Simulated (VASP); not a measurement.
# As in VASP: further runs

Runs on As. Level: r2SCAN. Tasks: single point.

All numbers are computed with VASP 6.6.1; they aren't measurements. Logs are shortened: lines on timing, memory, paths and dates and some standing lists are left out, and cuts for length are marked.

### Step 1. The cell of the first run

The cell holds a sheet with vacuum, 2 atoms: a = 3.600 Å, b = 3.600 Å, c = 15.400 Å, α = 90.00°, β = 90.00°, γ = 120.00°.

### Step 2. Single point, r2SCAN

The input, POSCAR:

```
As
1.0
    3.6000000000      0.0000000000      0.0000000000
   -1.8000000000      3.1176914536      0.0000000000
    0.0000000000      0.0000000000     15.4000000000
As
2
Direct
    0.3333330000      0.6666670000      0.4545454545
    0.6666670000      0.3333330000      0.5454545455
```

The input, INCAR.step1:

```
SYSTEM = As
PREC     = Accurate       ! precision mode
ENCUT    = 440            ! plane-wave cutoff, eV
ISMEAR   = 0              ! smearing method
SIGMA    = 0.03           ! smearing width, eV
LREAL    = .FALSE.        ! projectors in reciprocal space
LASPH    = .TRUE.         ! aspherical terms in the spheres
NELM     = 120            ! most SCF steps
LDIPOL   = .TRUE.       
IDIPOL   = 3            
DIPOL    = 0.5 0.5 0.500
NBANDS   = 12             ! bands
GGA      = PE             ! functional
ALGO     = Normal         ! electronic algorithm
EDIFF    = 1E-5           ! SCF threshold, eV
LWAVE    = .TRUE.         ! write WAVECAR
LCHARG   = .FALSE.        ! write CHGCAR
GGA_COMPAT= .FALSE.      
NELMDL   = -8
```

The input, INCAR.step2:

```
SYSTEM = As
PREC     = Accurate       ! precision mode
ENCUT    = 440            ! plane-wave cutoff, eV
EDIFF    = 1E-6           ! SCF threshold, eV
ISMEAR   = 0              ! smearing method
SIGMA    = 0.03           ! smearing width, eV
LREAL    = .FALSE.        ! projectors in reciprocal space
LASPH    = .TRUE.         ! aspherical terms in the spheres
NELM     = 120            ! most SCF steps
ALGO     = Normal         ! electronic algorithm
ISIF     = 2              ! what is computed and relaxed
LWAVE    = .FALSE.        ! write WAVECAR
LCHARG   = .TRUE.         ! write CHGCAR
LDIPOL   = .TRUE.       
IDIPOL   = 3            
DIPOL    = 0.5 0.5 0.500
METAGGA  = R2SCAN         ! meta-GGA
LMIXTAU  = .TRUE.       
LELF     = .TRUE.         ! ELF
LVHAR    = .TRUE.       
LVACPOTAV= .TRUE.       
NBANDS   = 12             ! bands
ISTART   = 1            
GGA_COMPAT= .FALSE.
```

The input, KPOINTS:

```
regular mesh
0
G
  12 12 1
  0 0 0
```

Potentials or basis: VASP PAW PBE potentials, release 64 (As).

Command:

```bash
$ cat potpaw_PBE.64/As/POTCAR > POTCAR
$ cp INCAR.step1 INCAR
$ mpirun -np 1 vasp_std > vasp.out
$ cp INCAR.step2 INCAR
$ mpirun -np 1 vasp_std > vasp.out
```

OUTCAR:

```text
SYSTEM = As
   PREC = Accurate
   ENCUT = 440
   EDIFF = 1E-6
   ISMEAR = 0
   LREAL = .FALSE.
   LASPH = .TRUE.
   NELM = 120
   ISIF = 2
   METAGGA = R2SCAN
   ISTART = 1

 ion  position               nearest neighbor table
   1  0.333  0.667  0.455-   2 2.51   2 2.51   2 2.51
   2  0.667  0.333  0.545-   1 2.51   1 2.51   1 2.51

  LATTYP: Found a hexagonal cell.
 ALAT       =     3.6000000000
 C/A-ratio  =     4.2777777778

  Lattice vectors:

 A1 = (   3.6000000000,   0.0000000000,   0.0000000000)
 A2 = (  -1.8000000000,   3.1176914536,   0.0000000000)
 A3 = (   0.0000000000,   0.0000000000,  15.4000000000)

Analysis of symmetry for initial positions (statically):
=====================================================================
 Subroutine PRICEL returns:
 Original cell was already a primitive cell.

 Routine SETGRP: Setting up the symmetry group for a
 hexagonal supercell.

 Subroutine GETGRP returns: Found 12 space group operations
 (whereof 12 operations were pure point group operations)
 out of a pool of 24 trial point group operations.

The static configuration has the point symmetry D_3d.

Analysis of symmetry for dynamics (positions and initial velocities):
=====================================================================
 Subroutine PRICEL returns:
 Original cell was already a primitive cell.

 Routine SETGRP: Setting up the symmetry group for a
 hexagonal supercell.

 Subroutine GETGRP returns: Found 12 space group operations
 (whereof 12 operations were pure point group operations)
 out of a pool of 24 trial point group operations.

The dynamic configuration has the point symmetry D_3d.

 Subroutine INISYM returns: Found 12 space group operations
 (whereof 12 operations are pure point group operations),
 and found     1 'primitive' translations

----------------------------------------------------------------------------------------

                                     Primitive cell

  volume of cell :     172.8448

  direct lattice vectors                    reciprocal lattice vectors
     3.600000000  0.000000000  0.000000000     0.277777778  0.160375075  0.000000000
    -1.800000000  3.117691454  0.000000000     0.000000000  0.320750150  0.000000000
     0.000000000  0.000000000 15.400000000     0.000000000  0.000000000  0.064935065

  length of vectors
     3.600000000  3.600000000 15.400000000     0.320750150  0.320750150  0.064935065

  position of ions in fractional coordinates (direct lattice)
     0.333333000  0.666667000  0.454545454
     0.666667000  0.333333000  0.545454546

  ion indices of the primitive-cell ions
   primitive index   ion index
                 1           1
                 2           2

----------------------------------------------------------------------------------------

 KPOINTS: regular mesh

Automatic generation of k-mesh.
 Grid dimensions read from file:
 generate k-points for:   12   12    1

 Generating k-lattice:

  Cartesian coordinates                     Fractional coordinates (reciprocal lattice)
     0.023148148  0.013364590  0.000000000     0.083333333  0.000000000  0.000000000
     0.000000000  0.026729179  0.000000000     0.000000000  0.083333333  0.000000000
     0.000000000  0.000000000  0.064935065     0.000000000  0.000000000  1.000000000

  Length of vectors
     0.026729179  0.026729179  0.064935065

  Shift w.r.t. Gamma in fractional coordinates (k-lattice)
     0.000000000  0.000000000  0.000000000

 Subroutine IBZKPT returns following result:
 ===========================================

 Found     19 irreducible k-points:

 Following reciprocal coordinates:
            Coordinates               Weight
  0.000000  0.000000  0.000000      1.000000
  0.083333  0.000000  0.000000      6.000000
  0.166667  0.000000  0.000000      6.000000
  0.250000  0.000000  0.000000      6.000000
  0.333333  0.000000  0.000000      6.000000
  0.416667  0.000000  0.000000      6.000000
[... 11 lines left out ...]
  0.333333  0.250000  0.000000     12.000000
  0.333333  0.333333  0.000000      2.000000
   k-points           NKPTS =     19   k-points in BZ     NKDIM =     19   number of bands    NBANDS=     12
   number of dos      NEDOS =    301   number of ions     NIONS =      2
   total plane-waves  NPLWV =  84672
   dimension x,y,z NGX =    28 NGY =   28 NGZ =  108
   dimension x,y,z NGXF=    56 NGYF=   56 NGZF=  216
   ions per type =               2
   NGX,Y,Z   is equivalent  to a cutoff of  12.93, 12.93, 11.66 a.u.
   NGXF,Y,Z  is equivalent  to a cutoff of  25.86, 25.86, 23.32 a.u.
 SYSTEM =  As
   PREC   = accura    normal or accurate (medium, high low for compatibility)
   ISTART =      1    job   : 0-new  1-cont  2-samecut
   ICHARG =      0    charge: 1-file 2-atom 10-const
   ISPIN  =      1    spin polarized calculation?
   LNONCOLLINEAR =      F non collinear calculations
   LSORBIT =      F    spin-orbit coupling
   LASPH  =      T    aspherical Exc in radial PAW
   ENCUT  =  440.0 eV  32.34 Ry    5.69 a.u.   6.16  6.16 26.34*2*pi/ulx,y,z
   NELM   =    120;   NELMIN=  2; NELMDL=  0     # of ELM steps
   EDIFF  = 0.1E-05   stopping-criterion for ELM
   LREAL  =      F    real-space projection
   EDIFFG = 0.1E-04   stopping-criterion for IOM
   NSW    =      0    number of steps for IOM
   IBRION =     -1    ionic relax: 0-MD 1-quasi-New 2-CG
   NFREE  =      0    steps in history (QN), initial steepest desc. (CG)
   ISIF   =      2    stress and relaxation
   ISYM   =      2    0-nonsym 1-usesym 2-fastsym
   POTIM  = 0.5000    time-step for ionic-motion
   TEBEG  =    0.0;   TEEND  =   0.0 temperature during run
   PSTRESS=    0.0 pullay stress
   NELECT =      10.0000    total number of electrons
   NUPDOWN=      -1.0000    fix difference up-down
   EMIN   =  10.00;   EMAX   =-10.00  energy-range for DOS
   EFERMI =   0.00;   METHOD = LEGACY
   ISMEAR =     0;   SIGMA  =   0.03  broadening in eV -4-tet -1-fermi 0-gaus
   EFERMI_NEDOS =   21; number of points for ismear=-14 and -15
   IALGO  =     38    algorithm
   IMIX   =      4    mixing-type and parameters
     AMIX     =   0.40;   BMIX     =  1.00
     AMIX_MAG =   1.60;   BMIX_MAG =  1.00
  volume/ion in A,a.u.               =      86.42       583.21
  Fermi-wavevector in a.u.,A,eV,Ry     =   0.633173  1.196524  5.454693  0.400909
  Thomas-Fermi vector in A             =   1.696740
   LORBIT       =      0    0 simple, 1 ext, 2 COOP (PROOUT), +10 PAW based schemes
   METAGGA = R2SCAN    functional components
   LHFCALC =     F    Hartree Fock is set to
   AEXX    =    0.0000 exact exchange contribution
   IVDW    =     0    specifies the selected vdW correction
   LEPSILON=     F    determine dielectric tensor
   LRPA    =     F    only Hartree local field effects (RPA)
 non-spin polarized calculation
 Gauss-broadening in eV      SIGMA  =   0.03
  energy-cutoff  :      440.00
  volume of cell :      172.84
 maximum number of plane-waves:      3678
 NGX is ok and might be reduce to    28

 number of electron      10.0000001 magnetization

 dipolmoment           0.000000      0.000000      0.000000 electrons x Angstroem

 Free energy of the ion-electron system (eV)
  ---------------------------------------------------
  ext. energy  EPLUGINS =         0.00000000
  ---------------------------------------------------
  free energy    TOTEN  =       -29.37231778 eV

  energy without entropy =      -29.37231778  energy(sigma->0) =      -29.37231778

 E-fermi :  -3.0103     XC(G=0):  -3.2984

 val. band max:       -3.1672881740   @ k =   0.0000   0.0000   0.0000
 cond. band min:      -1.2716066609   @ k =   0.3333   0.0000   0.0000
 fundamental gap:      1.8956815131
 Fermi energy:        -3.0102834011

 k-point     1 :       0.0000    0.0000    0.0000
  band No.  band energies     occupation
      1     -17.2062      2.00000
      2     -10.5693      2.00000
      3      -3.7305      2.00000
      4      -3.1673      2.00000
      5      -3.1673      2.00000
      6      -0.7706      0.00000
      7       0.5477      0.00000
      8       0.5478      0.00000
      9       2.3870      0.00000
     10       2.4661      0.00000
     11       3.9492      0.00000
     12       4.8679      0.00000

 k-point     2 :       0.0833    0.0000    0.0000
  band No.  band energies     occupation
      1     -17.1090      2.00000
      2     -10.5540      2.00000
      3      -4.0498      2.00000
      4      -3.6874      2.00000
      5      -3.3818      2.00000
      6      -0.2111      0.00000
      7       0.5091      0.00000
      8       0.7653      0.00000
      9       2.4954      0.00000
     10       2.5982      0.00000
     11       4.0398      0.00000
     12       4.9807      0.00000

 k-point     3 :       0.1667    0.0000    0.0000
  band No.  band energies     occupation
      1     -16.8205      2.00000
      2     -10.5579      2.00000
      3      -5.4203      2.00000
      4      -3.8594      2.00000
      5      -3.5981      2.00000
      6      -0.6150      0.00000
      7       1.1948      0.00000
      8       1.3475      0.00000
      9       2.7993      0.00000
     10       2.9579      0.00000
     11       4.2543      0.00000
     12       5.2548      0.00000
[... 211 lines left out ...]
 k-point    18 :       0.3333    0.2500    0.0000
  band No.  band energies     occupation
      1     -14.1314      2.00000
      2     -12.8405      2.00000
      3      -7.4199      2.00000
      4      -5.7180      2.00000
      5      -4.7780      2.00000
      6      -0.6778      0.00000
      7       1.2629      0.00000
      8       1.8588      0.00000
      9       5.2236      0.00000
     10       5.8651      0.00000
     11       6.2239      0.00000
     12       6.5372      0.00000

 k-point    19 :       0.3333    0.3333    0.0000
  band No.  band energies     occupation
      1     -13.4700      2.00000
      2     -13.4699      2.00000
      3      -7.6585      2.00000
      4      -5.2300      2.00000
      5      -5.2300      2.00000
      6      -0.9246      0.00000
      7       1.7524      0.00000
      8       1.7524      0.00000
      9       5.5990      0.00000
     10       6.4746      0.00000
     11       6.4746      0.00000
     12       7.2221      0.00000

------------------------ aborting loop because EDIFF is reached ----------------------------------------

  FORCE on cell =-STRESS in cart. coord.  units (eV):
  Direction    XX          YY          ZZ          XY          YZ          ZX
  --------------------------------------------------------------------------------------
  -------------------------------------------------------------------------------------
  Total       -0.5379153     -0.5379153     -0.6207754      0.0000000      0.0000000      0.0000000
  in kB       -4.9861821     -4.9861821     -5.7542498      0.0000000      0.0000000      0.0000000
  external PRESSURE =      -5.2422047 kB  Pullay stress =       0.0000000 kB

 VOLUME and BASIS-vectors are now :
 -----------------------------------------------------------------------------
  energy-cutoff  :      440.00
  volume of cell :      172.84
      direct lattice vectors                 reciprocal lattice vectors
     3.600000000  0.000000000  0.000000000     0.277777778  0.160375075  0.000000000
    -1.800000000  3.117691454  0.000000000     0.000000000  0.320750150  0.000000000
     0.000000000  0.000000000 15.400000000     0.000000000  0.000000000  0.064935065

 POSITION                                       TOTAL-FORCE (eV/Angst)
 -----------------------------------------------------------------------------------
     -0.00000      2.07846      7.00000        -0.000000     -0.000000      0.435888
      1.80000      1.03923      8.40000         0.000000      0.000000     -0.435888
 -----------------------------------------------------------------------------------
    total drift:                               -0.000000     -0.000000      0.000000

  FREE ENERGIE OF THE ION-ELECTRON SYSTEM (eV)
  ---------------------------------------------------
  free  energy   TOTEN  =       -29.3723177751 eV

  energy  without entropy=      -29.3723177751  energy(sigma->0) =      -29.37231778

 vacuum level on the upper side and lower side of the slab         2.440         2.440
```

Run time: 2.3 min. Hardware: 1 thread of Intel Xeon 8481C, shared host; peak memory 0.3 GiB.

Results:

```yaml
Free_energy: -29.3723 eV
Largest_force: 0.436 eV/Å
Band_gap_on_the_k_mesh: 1.90 eV (least direct gap 2.40 eV)
```

Forces in eV/Å, atoms in the order of the input:
```
As   0.000  0.000  0.436
As   0.000  0.000 -0.436
```

Caveat: the PAW data sets were made with another functional, which shifts forces and pressure a little.

### Step 3. Single point, r2SCAN

This run uses another cell than the first one.

The input, POSCAR:

```
As
1.0
    3.5736233879      0.0000000000      0.0000000000
   -1.7868116939      3.0948486374      0.0000000000
    0.0000000000      0.0000000000     26.6000000028
As
2
Direct
    0.3333333333      0.6666666667      0.2637551502
    0.6666666667      0.3333333333      0.3151922182
```

The input, INCAR.step1:

```
SYSTEM = As
PREC = Accurate
ENCUT = 440
ISMEAR = 0
SIGMA = 0.03
LREAL = .False.
LASPH = .True.
NELM = 120
LDIPOL = .True.
IDIPOL = 3
DIPOL = 0.5 0.5 0.289
NBANDS = 12
GGA = PE
ALGO = Normal
EDIFF = 1E-5
LWAVE = .True.
LCHARG = .False.
GGA_COMPAT = .False.
NELMDL = -8
```

The input, INCAR.step2:

```
SYSTEM = As
PREC = Accurate
ENCUT = 440
EDIFF = 1E-6
ISMEAR = 0
SIGMA = 0.03
LREAL = .False.
LASPH = .True.
NELM = 120
ALGO = Normal
ISIF = 2
LWAVE = .False.
LCHARG = .True.
LDIPOL = .True.
IDIPOL = 3
DIPOL = 0.5 0.5 0.289
METAGGA = R2SCAN
LMIXTAU = .True.
LELF = .True.
LVHAR = .True.
LVACPOTAV = .True.
NBANDS = 12
ISTART = 1
GGA_COMPAT = .False.
```

The input, KPOINTS:

```
Automatic mesh
0
Gamma
  12 12 1
  0 0 0
```

Potentials or basis: VASP PAW PBE potentials, release 64 (As).

Command:

```bash
$ cat potpaw_PBE.64/As/POTCAR > POTCAR
$ cp INCAR.step1 INCAR
$ mpirun -np 1 vasp_std > vasp.out
$ cp INCAR.step2 INCAR
$ mpirun -np 1 vasp_std > vasp.out
```

OUTCAR:

```text
SYSTEM = As
   PREC = Accurate
   ENCUT = 440
   EDIFF = 1E-6
   ISMEAR = 0
   LREAL = .False.
   LASPH = .True.
   NELM = 120
   ISIF = 2
   METAGGA = R2SCAN
   ISTART = 1

 ion  position               nearest neighbor table
   1  0.333  0.667  0.264-   2 2.48   2 2.48   2 2.48
   2  0.667  0.333  0.315-   1 2.48   1 2.48   1 2.48

  LATTYP: Found a hexagonal cell.
 ALAT       =     3.5736233879
[... 473 lines left out ...]

  FORCE on cell =-STRESS in cart. coord.  units (eV):
  Direction    XX          YY          ZZ          XY          YZ          ZX
  --------------------------------------------------------------------------------------
  -------------------------------------------------------------------------------------
  Total        0.0409283      0.0409283      0.0975840      0.0000000      0.0000000     -0.0000000
  in kB        0.2228971      0.2228971      0.5314461      0.0000000      0.0000000     -0.0000000
  external PRESSURE =       0.3257467 kB  Pullay stress =       0.0000000 kB

 VOLUME and BASIS-vectors are now :
 -----------------------------------------------------------------------------
  energy-cutoff  :      440.00
  volume of cell :      294.19
      direct lattice vectors                 reciprocal lattice vectors
     3.573623388  0.000000000  0.000000000     0.279828032  0.161558790  0.000000000
    -1.786811694  3.094848637  0.000000000     0.000000000  0.323117579  0.000000000
     0.000000000  0.000000000 26.600000003     0.000000000  0.000000000  0.037593985

 POSITION                                       TOTAL-FORCE (eV/Angst)
 -----------------------------------------------------------------------------------
     -0.00000      2.06323      7.01589        -0.000000      0.000000     -0.079260
      1.78681      1.03162      8.38411         0.000000     -0.000000      0.079260
 -----------------------------------------------------------------------------------
    total drift:                               -0.000001      0.000000      0.000058

  FREE ENERGIE OF THE ION-ELECTRON SYSTEM (eV)
  ---------------------------------------------------
  free  energy   TOTEN  =       -29.3818788394 eV

  energy  without entropy=      -29.3818788394  energy(sigma->0) =      -29.38187884

 vacuum level on the upper side and lower side of the slab         1.441         1.441
```

OSZICAR.step1:

```text
N       E                     dE             d eps       ncg     rms          rms(c)
DAV:   1     0.598280233724E+02    0.59828E+02   -0.24834E+03   456   0.457E+02
DAV:   2    -0.268636236996E+01   -0.62514E+02   -0.53744E+02   700   0.874E+01
DAV:   3    -0.929695979173E+01   -0.66106E+01   -0.65882E+01   656   0.369E+01
DAV:   4    -0.938438817740E+01   -0.87428E-01   -0.87403E-01   592   0.508E+00
DAV:   5    -0.938556256247E+01   -0.11744E-02   -0.11744E-02   648   0.550E-01
DAV:   6    -0.938556770070E+01   -0.51382E-05   -0.51383E-05   612   0.347E-02
DAV:   7    -0.938556777229E+01   -0.71597E-07   -0.71654E-07   664   0.353E-03
DAV:   8    -0.938556777257E+01   -0.27762E-09   -0.24785E-09   416   0.197E-04    0.342E+00
DAV:   9    -0.934282930569E+01    0.42738E-01   -0.21566E-02   540   0.697E-01    0.205E+00
DAV:  10    -0.931963849191E+01    0.23191E-01   -0.45725E-02   560   0.102E+00    0.123E-01
DAV:  11    -0.931971535024E+01   -0.76858E-04   -0.14523E-03   588   0.185E-01    0.421E-02
DAV:  12    -0.931960667007E+01    0.10868E-03   -0.18190E-04   620   0.704E-02    0.214E-02
DAV:  13    -0.931959115135E+01    0.15519E-04   -0.46447E-05   596   0.263E-02    0.797E-03
DAV:  14    -0.931960736815E+01   -0.16217E-04   -0.15296E-05   620   0.144E-02    0.592E-03
DAV:  15    -0.931972059506E+01   -0.11323E-03   -0.49669E-05   540   0.212E-02    0.264E-03
DAV:  16    -0.931974277610E+01   -0.22181E-04   -0.12419E-06   608   0.447E-03    0.144E-03
DAV:  17    -0.931977724970E+01   -0.34474E-04   -0.17292E-06   592   0.432E-03    0.117E-03
DAV:  18    -0.931979145949E+01   -0.14210E-04   -0.27197E-07   528   0.134E-03    0.389E-04
DAV:  19    -0.931979899231E+01   -0.75328E-05   -0.41093E-07   560   0.137E-03
   1 F= -.93197990E+01 E0= -.93197990E+01  d E =-.237558E-13
```

It took 6.8 min on 1 thread of Intel Xeon (Emerald Rapids), shared host; peak memory 0.37 GiB.

Results:

```
Free energy            : -29.3819 eV
Largest force          : 0.079 eV/Å
Band gap on the k mesh : 1.99 eV (least direct gap 2.43 eV)
```

Forces in eV/Å, atoms in the order of the input:
```
As   0.000  0.000 -0.079
As   0.000  0.000  0.079
```

Caveat: the PAW data sets were made with another functional, which shifts forces and pressure a little.
